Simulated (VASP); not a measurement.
# WSe2 in VASP: single point with PBE0

Aim: the single point of WSe2 with PBE0.

Program: VASP 6.6.1. These are calculated values, not measurements. Logs are shortened: lines on timing, memory, paths and dates and some standing lists are left out, and cuts for length are marked.

## Step 1: The cell of the first run

The cell holds a sheet with vacuum, 3 atoms: a = 3.250 Å, b = 3.250 Å, c = 19.356 Å, α = 90.00°, β = 90.00°, γ = 120.00°.

## Step 2: Single point, PBE0

Input file POSCAR:

```
WSe2
1.0
    3.2499140052      0.0000000000      0.0000000000
   -1.6249570026      2.8145080886      0.0000000000
    0.0000000000      0.0000000000     19.3559784097
Se W
2 1
Direct
    0.6666666667      0.3333333333      0.4133089958
    0.6666666667      0.3333333333      0.5866910042
    0.3333333333      0.6666666667      0.5000000000
```

Input file INCAR.step1:

```
PREC = Accurate ; ENCUT = 400
EDIFF = 1E-5 ; ISMEAR = 0
SIGMA = 0.03 ; LREAL = False
LASPH = True ; NELM = 120
ALGO = Normal ; ISIF = 2
LWAVE = True ; LCHARG = False
LDIPOL = True ; IDIPOL = 3
DIPOL = 0.5 0.5 0.500 ; NBANDS = 20
GGA = PE ; GGA_COMPAT = False
NELMDL = -8
```

Input file INCAR.step2:

```
PREC = Accurate ; ENCUT = 400
EDIFF = 1E-6 ; ISMEAR = 0
SIGMA = 0.03 ; LREAL = False
LASPH = True ; NELM = 120
ALGO = Normal ; ISIF = 2
LWAVE = False ; LCHARG = False
LDIPOL = True ; IDIPOL = 3
DIPOL = 0.5 0.5 0.500 ; GGA = PE
LHFCALC = True ; AEXX = 0.25
PRECFOCK = Normal ; NBANDS = 20
ISTART = 1 ; GGA_COMPAT = False
```

Input file KPOINTS:

```
Automatic mesh
0
Gamma
  6 6 1
```

Potentials or basis: VASP PAW PBE potentials, release 64 (Se, W_sv).

On the command line:

```sh
$ cat potpaw_PBE.64/Se/POTCAR potpaw_PBE.64/W_sv/POTCAR > POTCAR
$ cp INCAR.step1 INCAR
$ mpirun -np 1 vasp_std > vasp.out
$ cp INCAR.step2 INCAR
$ mpirun -np 1 vasp_std > vasp.out
```

OUTCAR:

```text
PREC = Accurate
   ENCUT = 400
   EDIFF = 1E-6
   ISMEAR = 0
   LREAL = False
   LASPH = True
   NELM = 120
   ISIF = 2
   GGA = PE
   LHFCALC = True
   AEXX = 0.25
   PRECFOCK = Normal
   ISTART = 1

 ion  position               nearest neighbor table
   1  0.667  0.333  0.413-   3 2.52   3 2.52   3 2.52
   2  0.667  0.333  0.587-   3 2.52   3 2.52   3 2.52
   3  0.333  0.667  0.500-   1 2.52   2 2.52   1 2.52   2 2.52   1 2.52   2 2.52

  LATTYP: Found a hexagonal cell.
 ALAT       =     3.2499140052
 C/A-ratio  =     5.9558432558

  Lattice vectors:

 A1 = (   3.2499140052,   0.0000000000,   0.0000000000)
 A2 = (  -1.6249570026,   2.8145080886,   0.0000000000)
 A3 = (   0.0000000000,   0.0000000000,  19.3559784097)

Analysis of symmetry for initial positions (statically):
=====================================================================
 Subroutine PRICEL returns:
 Original cell was already a primitive cell.

 Routine SETGRP: Setting up the symmetry group for a
 hexagonal supercell.

 Subroutine GETGRP returns: Found 12 space group operations
 (whereof 12 operations were pure point group operations)
 out of a pool of 24 trial point group operations.

The static configuration has the point symmetry D_3h.

Analysis of symmetry for dynamics (positions and initial velocities):
=====================================================================
 Subroutine PRICEL returns:
 Original cell was already a primitive cell.

 Routine SETGRP: Setting up the symmetry group for a
 hexagonal supercell.

 Subroutine GETGRP returns: Found 12 space group operations
 (whereof 12 operations were pure point group operations)
 out of a pool of 24 trial point group operations.

The dynamic configuration has the point symmetry D_3h.

 Subroutine INISYM returns: Found 12 space group operations
 (whereof 12 operations are pure point group operations),
 and found     1 'primitive' translations

----------------------------------------------------------------------------------------

                                     Primitive cell

  volume of cell :     177.0474

  direct lattice vectors                    reciprocal lattice vectors
     3.249914005  0.000000000  0.000000000     0.307700449  0.177650937  0.000000000
    -1.624957003  2.814508089  0.000000000     0.000000000  0.355301875  0.000000000
     0.000000000  0.000000000 19.355978410     0.000000000  0.000000000  0.051663624

  length of vectors
     3.249914005  3.249914005 19.355978410     0.355301875  0.355301875  0.051663624

  position of ions in fractional coordinates (direct lattice)
     0.666666667  0.333333333  0.413308996
     0.666666667  0.333333333  0.586691004
     0.333333333  0.666666667  0.500000000

  ion indices of the primitive-cell ions
   primitive index   ion index
                 1           1
                 2           2
                 3           3

----------------------------------------------------------------------------------------

 KPOINTS: Automatic mesh

Automatic generation of k-mesh.
 Grid dimensions read from file:
 generate k-points for:    6    6    1

 Generating k-lattice:

  Cartesian coordinates                     Fractional coordinates (reciprocal lattice)
     0.051283408  0.029608490  0.000000000     0.166666667  0.000000000  0.000000000
     0.000000000  0.059216979  0.000000000     0.000000000  0.166666667  0.000000000
     0.000000000  0.000000000  0.051663624     0.000000000  0.000000000  1.000000000

  Length of vectors
     0.059216979  0.059216979  0.051663624

  Shift w.r.t. Gamma in fractional coordinates (k-lattice)
     0.000000000  0.000000000  0.000000000

 Subroutine IBZKPT returns following result:
 ===========================================

 Found      7 irreducible k-points:

 Following reciprocal coordinates:
            Coordinates               Weight
  0.000000  0.000000  0.000000      1.000000
  0.166667 -0.000000  0.000000      6.000000
  0.333333 -0.000000  0.000000      6.000000
  0.500000 -0.000000  0.000000      3.000000
  0.166667  0.166667  0.000000      6.000000
  0.333333  0.166667  0.000000     12.000000
  0.333333  0.333333  0.000000      2.000000
   k-points           NKPTS =      7   k-points in BZ     NKDIM =     36   number of bands    NBANDS=     20
   number of dos      NEDOS =    301   number of ions     NIONS =      3
   total plane-waves  NPLWV =  72576
   dimension x,y,z NGX =    24 NGY =   24 NGZ =  126
   dimension x,y,z NGXF=    48 NGYF=   48 NGZF=  252
   ions per type =               2   1
   NGX,Y,Z   is equivalent  to a cutoff of  12.28, 12.28, 10.82 a.u.
   NGXF,Y,Z  is equivalent  to a cutoff of  24.55, 24.55, 21.64 a.u.
 SYSTEM =  unknown system
   PREC   = accura    normal or accurate (medium, high low for compatibility)
   ISTART =      1    job   : 0-new  1-cont  2-samecut
   ICHARG =      0    charge: 1-file 2-atom 10-const
   ISPIN  =      1    spin polarized calculation?
   LNONCOLLINEAR =      F non collinear calculations
   LSORBIT =      F    spin-orbit coupling
   LASPH  =      T    aspherical Exc in radial PAW
   ENCUT  =  400.0 eV  29.40 Ry    5.42 a.u.   5.30  5.30 31.56*2*pi/ulx,y,z
   NELM   =    120;   NELMIN=  2; NELMDL=  0     # of ELM steps
   EDIFF  = 0.1E-05   stopping-criterion for ELM
   LREAL  =      F    real-space projection
   EDIFFG = 0.1E-04   stopping-criterion for IOM
   NSW    =      0    number of steps for IOM
   IBRION =     -1    ionic relax: 0-MD 1-quasi-New 2-CG
   NFREE  =      0    steps in history (QN), initial steepest desc. (CG)
   ISIF   =      2    stress and relaxation
   ISYM   =      3    0-nonsym 1-usesym 2-fastsym
   POTIM  = 0.5000    time-step for ionic-motion
   TEBEG  =    0.0;   TEEND  =   0.0 temperature during run
   PSTRESS=    0.0 pullay stress
   NELECT =      26.0000    total number of electrons
   NUPDOWN=      -1.0000    fix difference up-down
   EMIN   =  10.00;   EMAX   =-10.00  energy-range for DOS
   EFERMI =   0.00;   METHOD = LEGACY
   ISMEAR =     0;   SIGMA  =   0.03  broadening in eV -4-tet -1-fermi 0-gaus
   EFERMI_NEDOS =   21; number of points for ismear=-14 and -15
   IALGO  =     38    algorithm
   IMIX   =      1    mixing-type and parameters
     AMIX     =   0.40;   BMIX     =  1.00
     AMIX_MAG =   1.60;   BMIX_MAG =  1.00
  volume/ion in A,a.u.               =      59.02       398.26
  Fermi-wavevector in a.u.,A,eV,Ry     =   0.863713  1.632181 10.149948  0.746000
  Thomas-Fermi vector in A             =   1.981703
   LORBIT       =      0    0 simple, 1 ext, 2 COOP (PROOUT), +10 PAW based schemes
   GGA     = PE    functional components
   LHFCALC =     T    Hartree Fock is set to
   PRECFOCK=normal    Normal, Fast or Accurate (Low or Medium for compatibility)
   ENCUT4O =  -1.0   cutoff for four orbital integrals eV
   NKREDX  =     1    reduce k-point grid by
   NKREDY  =     1    reduce k-point grid by
   NKREDZ  =     1    reduce k-point grid by
   AEXX    =    0.2500 exact exchange contribution
   HFSCREEN=    0.0000 screening length (either q_TF or 0.3 A-1)
   HFSCREENC=   0.0000 screening length for correlation (either q_TF or 0.3 A-1)
   ENCUTFOCK=  -1.0 apply spherical cutoff to Coloumb kernel
   IVDW    =     0    specifies the selected vdW correction
   LEPSILON=     F    determine dielectric tensor
   LRPA    =     F    only Hartree local field effects (RPA)
 non-spin polarized calculation
 Gauss-broadening in eV      SIGMA  =   0.03
  energy-cutoff  :      400.00
  volume of cell :      177.05
 maximum number of plane-waves:      3237
 NGX is ok and might be reduce to    24

 number of electron      26.0000005 magnetization

 dipolmoment           0.000000      0.000000     -0.000000 electrons x Angstroem

 Free energy of the ion-electron system (eV)
  ---------------------------------------------------
  ext. energy  EPLUGINS =         0.00000000
  ---------------------------------------------------
  free energy    TOTEN  =       -28.01235709 eV

  energy without entropy =      -28.01235709  energy(sigma->0) =      -28.01235709

 E-fermi :  -1.6144     XC(G=0):  -3.2406

 val. band max:       -2.0084670930   @ k =   0.3333   0.3333   0.0000
 cond. band min:       0.8930925946   @ k =   0.1667   0.1667   0.0000
 fundamental gap:      2.9015596876
 Fermi energy:        -1.6144409422

 k-point     1 :       0.0000    0.0000    0.0000
  band No.  band energies     occupation
      1     -80.0868      2.00000
      2     -42.9078      2.00000
      3     -42.7021      2.00000
      4     -42.7021      2.00000
      5     -18.6065      2.00000
      6     -17.1583      2.00000
[... 12 lines left out ...]
     19       3.8494      0.00000
     20       4.3547      0.00000

 k-point     2 :       0.1667   -0.0000    0.0000
  band No.  band energies     occupation
      1     -80.0827      2.00000
      2     -42.8920      2.00000
      3     -42.7880      2.00000
      4     -42.7223      2.00000
      5     -18.1303      2.00000
      6     -16.9205      2.00000
[... 12 lines left out ...]
     19       4.4136      0.00000
     20       5.0662      0.00000

 k-point     3 :       0.3333   -0.0000    0.0000
  band No.  band energies     occupation
      1     -80.0743      2.00000
      2     -42.9566      2.00000
      3     -42.8592      2.00000
      4     -42.7625      2.00000
      5     -16.9782      2.00000
      6     -16.3583      2.00000
[... 12 lines left out ...]
     19       5.8280      0.00000
     20       6.0399      0.00000

 k-point     4 :       0.5000   -0.0000    0.0000
  band No.  band energies     occupation
      1     -80.0700      2.00000
      2     -43.0396      2.00000
      3     -42.8426      2.00000
      4     -42.7826      2.00000
      5     -16.2160      2.00000
      6     -16.0126      2.00000
[... 12 lines left out ...]
     19       6.5868      0.00000
     20       6.7212      0.00000

 k-point     5 :       0.1667    0.1667    0.0000
  band No.  band energies     occupation
      1     -80.0764      2.00000
      2     -42.8990      2.00000
      3     -42.8677      2.00000
      4     -42.7684      2.00000
      5     -17.3052      2.00000
      6     -16.5111      2.00000
[... 12 lines left out ...]
     19       5.4734      0.00000
     20       6.0787      0.00000

 k-point     6 :       0.3333    0.1667    0.0000
  band No.  band energies     occupation
      1     -80.0701      2.00000
      2     -42.9966      2.00000
      3     -42.8430      2.00000
      4     -42.8259      2.00000
      5     -16.2539      2.00000
      6     -16.0056      2.00000
[... 12 lines left out ...]
     19       6.9438      0.00000
     20       7.1301      0.00000

 k-point     7 :       0.3333    0.3333    0.0000
  band No.  band energies     occupation
      1     -80.0680      2.00000
      2     -42.9451      2.00000
      3     -42.9290      2.00000
      4     -42.8349      2.00000
      5     -15.8546      2.00000
      6     -15.7971      2.00000
[... 12 lines left out ...]
     19       6.0884      0.00000
     20       8.1712      0.00000

------------------------ aborting loop because EDIFF is reached ----------------------------------------

 vacuum level on the upper side and lower side of the slab       (xc-potential included)        -0.005        -0.005

  FORCE on cell =-STRESS in cart. coord.  units (eV):
  Direction    XX          YY          ZZ          XY          YZ          ZX
  --------------------------------------------------------------------------------------
  -------------------------------------------------------------------------------------
  Total        0.8701070      0.8701070     -0.3374934      0.0000000      0.0000000      0.0000000
  in kB        7.8739696      7.8739696     -3.0541217      0.0000000      0.0000000      0.0000000
  external PRESSURE =       4.2312725 kB  Pullay stress =       0.0000000 kB

 VOLUME and BASIS-vectors are now :
 -----------------------------------------------------------------------------
  energy-cutoff  :      400.00
  volume of cell :      177.05
      direct lattice vectors                 reciprocal lattice vectors
     3.249914005  0.000000000  0.000000000     0.307700449  0.177650937  0.000000000
    -1.624957003  2.814508089  0.000000000     0.000000000  0.355301875  0.000000000
     0.000000000  0.000000000 19.355978410     0.000000000  0.000000000  0.051663624

 POSITION                                       TOTAL-FORCE (eV/Angst)
 -----------------------------------------------------------------------------------
      1.62496      0.93817      8.00000        -0.000000      0.000000      0.082656
      1.62496      0.93817     11.35598        -0.000000      0.000000     -0.082656
     -0.00000      1.87634      9.67799         0.000000     -0.000000      0.000000
 -----------------------------------------------------------------------------------
    total drift:                               -0.000008      0.000005     -0.000000

  FREE ENERGIE OF THE ION-ELECTRON SYSTEM (eV)
  ---------------------------------------------------
  free  energy   TOTEN  =       -28.0123570917 eV

  energy  without entropy=      -28.0123570917  energy(sigma->0) =      -28.01235709

 vacuum level on the upper side and lower side of the slab         3.775         3.775
```

It took 15 min on 1 thread of Oxide Virtual Turin-like, shared host; peak memory 0.24 GiB.

What came out:

```
Free energy            : -28.0124 eV
Largest force          : 0.083 eV/Å
Band gap on the k mesh : 2.90 eV (least direct gap 2.96 eV)
```

Forces in eV/Å, atoms in the order of the input:
```
Se   0.000  0.000  0.083
Se   0.000  0.000 -0.083
W    0.000  0.000  0.000
```

Caveat: the PAW data sets were made with another functional, which shifts forces and pressure a little; spin-orbit coupling is left out, which moves the levels of the heavy elements.
